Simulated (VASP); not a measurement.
Au, 1 atom in the cell. Symmetry: Fm-3m, No. 225, cubic system. The conventional cell has a = 4.046 Å, b = 4.046 Å, c = 4.046 Å, α = 90.00°, β = 90.00°, γ = 90.00°. Within 3.8 Å of Au (site symmetry m-3m) lie 12 Au at 2.86 Å. 

| Quantity | Value |
| --- | --- |
| Program | VASP 6.6.1 |
| Task | relaxation of cell and atoms |
| Functional | LDA |
| Potentials or basis | VASP PAW LDA potentials, release 64 (Au) |
| Cutoff | 500 eV |
| k mesh | 17 × 17 × 17 |
| Occupations | fermi-dirac, width 0.1 eV |
| Spin | no spin polarisation |
| Dipole correction | no |
| Further INCAR settings | ALGO = Normal; EDIFF = 1e-07; IBRION = 2; EDIFFG = -0.005; NSW = 60; ISIF = 3 |

Potentials or basis: VASP PAW LDA potentials, release 64 (Au).

The run is started by

```sh
$ cat potpaw_LDA.64/Au/POTCAR > POTCAR
$ mpirun -np 1 vasp_std > vasp.out
```

Hardware: 1 thread of Intel Xeon 8481C, with other jobs on the host.

How long does it take, and how much memory?

Run time: 26 s on 1 thread of Intel Xeon 8481C (shared host), peak memory 0.16 GiB. Counts: scf iterations 23, k points 165, ion steps 3.
